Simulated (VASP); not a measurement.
# Sc (P6_3/mmc) in VASP: notebook

Sc is run at these levels: PBE; tasks: single point.

All numbers are computed with VASP 6.6.1; they aren't measurements. Logs are shortened: lines on timing, memory, paths and dates and some standing lists are left out, and cuts for length are marked.

### 1 The cell of the first run

The structure is hexagonal, space group P6_3/mmc (No. 194). Conventional cell: a = 3.065 Å, b = 3.065 Å, c = 4.851 Å, α = 90.00°, β = 90.00°, γ = 120.00°. Sc (site symmetry -6m2) has 12 Sc at 3.00 to 3.06 Å within 4.0 Å.

### 2 Single point, PBE

File INCAR:

```
SYSTEM = Sc
PREC     = Accurate       ! precision mode
ENCUT    = 520            ! plane-wave cutoff, eV
EDIFF    = 1E-6           ! SCF threshold, eV
ISMEAR   = 0              ! smearing method
SIGMA    = 0.1            ! smearing width, eV
LREAL    = .FALSE.        ! projectors in reciprocal space
LASPH    = .TRUE.         ! aspherical terms in the spheres
NELM     = 60             ! most SCF steps
ALGO     = Fast           ! electronic algorithm
ISIF     = 2              ! what is computed and relaxed
LWAVE    = .FALSE.        ! write WAVECAR
LCHARG   = .TRUE.         ! write CHGCAR
GGA      = PE             ! functional
LELF     = .TRUE.         ! ELF
LVHAR    = .TRUE.       
NBANDS   = 18             ! bands
```

File KPOINTS:

```
Automatic mesh
0
G
  6 6 4
  0 0 0
```

File POSCAR:

```
Sc
1.0
    3.0648540856      0.0000000000      0.0000000000
   -1.5324270428      2.6542414970      0.0000000000
    0.0000000000      0.0000000000      4.8506782673
Sc
2
Direct
    0.3333333333      0.6666666667      0.2500000000
    0.6666666667      0.3333333333      0.7500000000
```

Potentials or basis: VASP PAW PBE potentials, release 64 (Sc_sv).

Command:

```console
> cat potpaw_PBE.64/Sc_sv/POTCAR > POTCAR
> mpirun -np 1 vasp_std > vasp.out
```

OUTCAR:

```text
SYSTEM = Sc
   PREC = Accurate
   ENCUT = 520
   EDIFF = 1E-6
   ISMEAR = 0
   LREAL = .FALSE.
   LASPH = .TRUE.
   NELM = 60
   ISIF = 2
   GGA = PE

 ion  position               nearest neighbor table
   1  0.333  0.667  0.250-   2 3.00   2 3.00   2 3.00   2 3.00   2 3.00   2 3.00
   2  0.667  0.333  0.750-   1 3.00   1 3.00   1 3.00   1 3.00   1 3.00   1 3.00

  LATTYP: Found a hexagonal cell.
 ALAT       =     3.0648540856
 C/A-ratio  =     1.5826783696

  Lattice vectors:

 A1 = (   3.0648540856,   0.0000000000,   0.0000000000)
 A2 = (  -1.5324270428,   2.6542414970,   0.0000000000)
 A3 = (   0.0000000000,   0.0000000000,   4.8506782673)

Analysis of symmetry for initial positions (statically):
=====================================================================
 Subroutine PRICEL returns:
 Original cell was already a primitive cell.

 Routine SETGRP: Setting up the symmetry group for a
 hexagonal supercell.

 Subroutine GETGRP returns: Found 24 space group operations
 (whereof 12 operations were pure point group operations)
 out of a pool of 24 trial point group operations.

The static configuration has the point symmetry D_3d.
 The point group associated with its full space group is D_6h.

Analysis of symmetry for dynamics (positions and initial velocities):
=====================================================================
 Subroutine PRICEL returns:
 Original cell was already a primitive cell.

 Routine SETGRP: Setting up the symmetry group for a
 hexagonal supercell.

 Subroutine GETGRP returns: Found 24 space group operations
 (whereof 12 operations were pure point group operations)
 out of a pool of 24 trial point group operations.

The dynamic configuration has the point symmetry D_3d.
 The point group associated with its full space group is D_6h.

 Subroutine INISYM returns: Found 24 space group operations
 (whereof 12 operations are pure point group operations),
 and found     1 'primitive' translations

----------------------------------------------------------------------------------------

                                     Primitive cell

  volume of cell :      39.4596

  direct lattice vectors                    reciprocal lattice vectors
     3.064854086  0.000000000  0.000000000     0.326279807  0.188377734  0.000000000
    -1.532427043  2.654241497  0.000000000     0.000000000  0.376755469  0.000000000
     0.000000000  0.000000000  4.850678267     0.000000000  0.000000000  0.206156736

  length of vectors
     3.064854086  3.064854086  4.850678267     0.376755469  0.376755469  0.206156736

  position of ions in fractional coordinates (direct lattice)
     0.333333333  0.666666667  0.250000000
     0.666666667  0.333333333  0.750000000

  ion indices of the primitive-cell ions
   primitive index   ion index
                 1           1
                 2           2

----------------------------------------------------------------------------------------

 KPOINTS: Automatic mesh

Automatic generation of k-mesh.
 Grid dimensions read from file:
 generate k-points for:    6    6    4

 Generating k-lattice:

  Cartesian coordinates                     Fractional coordinates (reciprocal lattice)
     0.054379968  0.031396289  0.000000000     0.166666667  0.000000000  0.000000000
     0.000000000  0.062792578  0.000000000     0.000000000  0.166666667  0.000000000
     0.000000000  0.000000000  0.051539184     0.000000000  0.000000000  0.250000000

  Length of vectors
     0.062792578  0.062792578  0.051539184

  Shift w.r.t. Gamma in fractional coordinates (k-lattice)
     0.000000000  0.000000000  0.000000000

 Subroutine IBZKPT returns following result:
 ===========================================

 Found     21 irreducible k-points:

 Following reciprocal coordinates:
            Coordinates               Weight
  0.000000  0.000000  0.000000      1.000000
  0.166667  0.000000  0.000000      6.000000
  0.333333 -0.000000  0.000000      6.000000
  0.500000 -0.000000  0.000000      3.000000
  0.166667  0.166667  0.000000      6.000000
  0.333333  0.166667  0.000000     12.000000
[... 13 lines left out ...]
  0.333333  0.166667  0.500000     12.000000
  0.333333  0.333333  0.500000      2.000000
   k-points           NKPTS =     21   k-points in BZ     NKDIM =     21   number of bands    NBANDS=     18
   number of dos      NEDOS =    301   number of ions     NIONS =      2
   total plane-waves  NPLWV =  20736
   dimension x,y,z NGX =    24 NGY =   24 NGZ =   36
   dimension x,y,z NGXF=    48 NGYF=   48 NGZF=   72
   ions per type =               2
   NGX,Y,Z   is equivalent  to a cutoff of  13.02, 13.02, 12.34 a.u.
   NGXF,Y,Z  is equivalent  to a cutoff of  26.04, 26.04, 24.68 a.u.
 SYSTEM =  Sc
   PREC   = accura    normal or accurate (medium, high low for compatibility)
   ISTART =      0    job   : 0-new  1-cont  2-samecut
   ICHARG =      2    charge: 1-file 2-atom 10-const
   ISPIN  =      1    spin polarized calculation?
   LNONCOLLINEAR =      F non collinear calculations
   LSORBIT =      F    spin-orbit coupling
   LASPH  =      T    aspherical Exc in radial PAW
   ENCUT  =  520.0 eV  38.22 Ry    6.18 a.u.   5.70  5.70  9.02*2*pi/ulx,y,z
   NELM   =     60;   NELMIN=  2; NELMDL= -5     # of ELM steps
   EDIFF  = 0.1E-05   stopping-criterion for ELM
   LREAL  =      F    real-space projection
   EDIFFG = 0.1E-04   stopping-criterion for IOM
   NSW    =      0    number of steps for IOM
   IBRION =     -1    ionic relax: 0-MD 1-quasi-New 2-CG
   NFREE  =      0    steps in history (QN), initial steepest desc. (CG)
   ISIF   =      2    stress and relaxation
   ISYM   =      2    0-nonsym 1-usesym 2-fastsym
   POTIM  = 0.5000    time-step for ionic-motion
   TEBEG  =    0.0;   TEEND  =   0.0 temperature during run
   PSTRESS=    0.0 pullay stress
   NELECT =      22.0000    total number of electrons
   NUPDOWN=      -1.0000    fix difference up-down
   EMIN   =  10.00;   EMAX   =-10.00  energy-range for DOS
   EFERMI =   0.00;   METHOD = LEGACY
   ISMEAR =     0;   SIGMA  =   0.10  broadening in eV -4-tet -1-fermi 0-gaus
   EFERMI_NEDOS =   21; number of points for ismear=-14 and -15
   IALGO  =     68    algorithm
   IMIX   =      4    mixing-type and parameters
     AMIX     =   0.40;   BMIX     =  1.00
     AMIX_MAG =   1.60;   BMIX_MAG =  1.00
  volume/ion in A,a.u.               =      19.73       133.14
  Fermi-wavevector in a.u.,A,eV,Ry     =   1.347405  2.546226 24.701380  1.815500
  Thomas-Fermi vector in A             =   2.475158
   LORBIT       =      0    0 simple, 1 ext, 2 COOP (PROOUT), +10 PAW based schemes
   GGA     = PE    functional components
   LHFCALC =     F    Hartree Fock is set to
   AEXX    =    0.0000 exact exchange contribution
   IVDW    =     0    specifies the selected vdW correction
   LEPSILON=     F    determine dielectric tensor
   LRPA    =     F    only Hartree local field effects (RPA)
 non-spin polarized calculation
 RMM-DIIS sequential band-by-band and
 Gauss-broadening in eV      SIGMA  =   0.10
  energy-cutoff  :      520.00
  volume of cell :       39.46
 maximum number of plane-waves:      1087
 NGX is ok and might be reduce to    24
   NGX = 11   NGY = 11   NGZ = 19

 number of electron      22.0000001 magnetization

 Free energy of the ion-electron system (eV)
  ---------------------------------------------------
  ext. energy  EPLUGINS =         0.00000000
  ---------------------------------------------------
  free energy    TOTEN  =       -12.05238319 eV

  energy without entropy =      -12.03433926  energy(sigma->0) =      -12.04336122

 E-fermi :   5.1574     XC(G=0): -10.8121

 val. band max:        5.1435357799   @ k =   0.5000  -0.0000   0.5000
 cond. band min:       5.1731664818   @ k =   0.1667   0.1667   0.0000
 fundamental gap:      0.0296307019
 Fermi energy:         5.1573875253

 k-point     1 :       0.0000    0.0000    0.0000
  band No.  band energies     occupation
      1     -43.7905      2.00000
      2     -43.6223      2.00000
      3     -22.8500      2.00000
      4     -22.1408      2.00000
      5     -22.1408      2.00000
      6     -22.0210      2.00000
[... 10 lines left out ...]
     17       7.9922      0.00000
     18       7.9973      0.00000

 k-point     2 :       0.1667    0.0000    0.0000
  band No.  band energies     occupation
      1     -43.7587      2.00000
      2     -43.6104      2.00000
      3     -22.7776      2.00000
      4     -22.2861      2.00000
      5     -22.1874      2.00000
      6     -22.1691      2.00000
[... 10 lines left out ...]
     17       7.8296      0.00000
     18       8.0504      0.00000

 k-point     3 :       0.3333   -0.0000    0.0000
  band No.  band energies     occupation
      1     -43.6888      2.00000
      2     -43.5922      2.00000
      3     -22.6019      2.00000
      4     -22.5803      2.00000
      5     -22.4435      2.00000
      6     -22.2736      2.00000
[... 10 lines left out ...]
     17       9.0274      0.00000
     18       9.2698      0.00000

 k-point     4 :       0.5000   -0.0000    0.0000
  band No.  band energies     occupation
      1     -43.6456      2.00000
      2     -43.5911      2.00000
      3     -22.7272      2.00000
      4     -22.5725      2.00000
      5     -22.4715      2.00000
      6     -22.3145      2.00000
[... 10 lines left out ...]
     17      10.1550      0.00000
     18      10.2332      0.00000

 k-point     5 :       0.1667    0.1667    0.0000
  band No.  band energies     occupation
      1     -43.7076      2.00000
      2     -43.5956      2.00000
      3     -22.6522      2.00000
      4     -22.4377      2.00000
      5     -22.4290      2.00000
      6     -22.2296      2.00000
[... 10 lines left out ...]
     17       8.6594      0.00000
     18       9.2027      0.00000

 k-point     6 :       0.3333    0.1667    0.0000
  band No.  band energies     occupation
      1     -43.6461      2.00000
      2     -43.5907      2.00000
      3     -22.6502      2.00000
      4     -22.5249      2.00000
      5     -22.4746      2.00000
      6     -22.3641      2.00000
[... 10 lines left out ...]
     17       9.8603      0.00000
     18      10.0149      0.00000

 k-point     7 :       0.3333    0.3333    0.0000
  band No.  band energies     occupation
      1     -43.6073      2.00000
      2     -43.6073      2.00000
      3     -22.6145      2.00000
      4     -22.4811      2.00000
      5     -22.4811      2.00000
      6     -22.3307      2.00000
[... 10 lines left out ...]
     17       9.5912      0.00000
     18       9.8690      0.00000

 k-point     8 :       0.0000    0.0000    0.2500
  band No.  band energies     occupation
      1     -43.7662      2.00000
      2     -43.6473      2.00000
      3     -22.7288      2.00000
      4     -22.1233      2.00000
      5     -22.1233      2.00000
      6     -22.1152      2.00000
[... 10 lines left out ...]
     17       8.5104      0.00000
     18       8.5187      0.00000
[... 166 lines left out ...]
     17       9.2529      0.00000
     18       9.4116      0.00000

 k-point    17 :       0.3333   -0.0000    0.5000
  band No.  band energies     occupation
      1     -43.6406      2.00000
      2     -43.6406      2.00000
      3     -22.6644      2.00000
      4     -22.6644      2.00000
      5     -22.1998      2.00000
      6     -22.1998      2.00000
[... 10 lines left out ...]
     17       9.5626      0.00000
     18       9.8464      0.00000

 k-point    18 :       0.5000   -0.0000    0.5000
  band No.  band energies     occupation
      1     -43.6183      2.00000
      2     -43.6183      2.00000
      3     -22.7829      2.00000
      4     -22.7829      2.00000
      5     -22.2113      2.00000
      6     -22.2113      2.00000
[... 10 lines left out ...]
     17      10.0683      0.00000
     18      10.2001      0.00000

 k-point    19 :       0.1667    0.1667    0.5000
  band No.  band energies     occupation
      1     -43.6518      2.00000
      2     -43.6518      2.00000
      3     -22.5880      2.00000
      4     -22.5880      2.00000
      5     -22.2353      2.00000
      6     -22.2353      2.00000
[... 10 lines left out ...]
     17       9.4599      0.00000
     18       9.5367      0.00000

 k-point    20 :       0.3333    0.1667    0.5000
  band No.  band energies     occupation
      1     -43.6183      2.00000
      2     -43.6183      2.00000
      3     -22.7170      2.00000
      4     -22.7170      2.00000
      5     -22.3329      2.00000
      6     -22.3329      2.00000
[... 10 lines left out ...]
     17       9.8871      0.00000
     18       9.9326      0.00000

 k-point    21 :       0.3333    0.3333    0.5000
  band No.  band energies     occupation
      1     -43.6071      2.00000
      2     -43.6071      2.00000
      3     -22.6697      2.00000
      4     -22.6697      2.00000
      5     -22.4746      2.00000
      6     -22.4746      2.00000
[... 10 lines left out ...]
     17       9.6811      0.00000
     18       9.6811      0.00000

------------------------ aborting loop because EDIFF is reached ----------------------------------------

  FORCE on cell =-STRESS in cart. coord.  units (eV):
  Direction    XX          YY          ZZ          XY          YZ          ZX
  --------------------------------------------------------------------------------------
  -------------------------------------------------------------------------------------
  Total        4.6567079      4.6567079      3.7371130     -0.0000000     -0.0000000     -0.0000000
  in kB      189.0762043    189.0762043    151.7379116     -0.0000000     -0.0000000     -0.0000000
  external PRESSURE =     176.6301067 kB  Pullay stress =       0.0000000 kB

 VOLUME and BASIS-vectors are now :
 -----------------------------------------------------------------------------
  energy-cutoff  :      520.00
  volume of cell :       39.46
      direct lattice vectors                 reciprocal lattice vectors
     3.064854086  0.000000000  0.000000000     0.326279807  0.188377734  0.000000000
    -1.532427043  2.654241497  0.000000000     0.000000000  0.376755469  0.000000000
     0.000000000  0.000000000  4.850678267     0.000000000  0.000000000  0.206156736

 POSITION                                       TOTAL-FORCE (eV/Angst)
 -----------------------------------------------------------------------------------
     -0.00000      1.76949      1.21267         0.000000     -0.000000      0.000000
      1.53243      0.88475      3.63801        -0.000000      0.000000      0.000000
 -----------------------------------------------------------------------------------
    total drift:                               -0.000000      0.000000     -0.000000

  FREE ENERGIE OF THE ION-ELECTRON SYSTEM (eV)
  ---------------------------------------------------
  free  energy   TOTEN  =       -12.0523831903 eV

  energy  without entropy=      -12.0343392584  energy(sigma->0) =      -12.04336122
```

Run time: 11 s. Hardware: 1 thread of AMD EPYC 9R45 (Zen 5), shared host; peak memory 0.11 GiB.

Results:

```yaml
Free_energy: -12.0524 eV
Pressure: 17.7 GPa
Band_gap_on_the_k_mesh: zero (band 11 reaches 6.23 eV, above the bottom of band 12 at 4.47 eV)
```

Levels at points of the mesh, in eV from the Fermi level:
| k point | band 8 | band 9 | band 10 | band 11 | band 12 | band 13 | band 14 | band 15 |
| --- | --- | --- | --- | --- | --- | --- | --- | --- |
| (0.00, 0.00, 0.00) | -27.14 | -5.53 | -2.04 | 1.08 | 1.80 | 1.80 | 2.02 | 2.38 |
| (0.50, 0.00, 0.00) | -27.26 | -1.73 | -1.47 | -1.11 | -0.10 | 1.52 | 1.53 | 2.19 |
| (0.00, 0.00, 0.50) | -27.24 | -3.74 | -3.74 | 0.99 | 0.99 | 1.72 | 1.72 | 1.72 |
| (0.50, 0.00, 0.50) | -27.35 | -1.89 | -1.89 | -0.01 | -0.01 | 1.79 | 1.79 | 2.88 |

Caveat: the k points lie up to 0.39 Å⁻¹ apart.

[end of part 1 of 2]
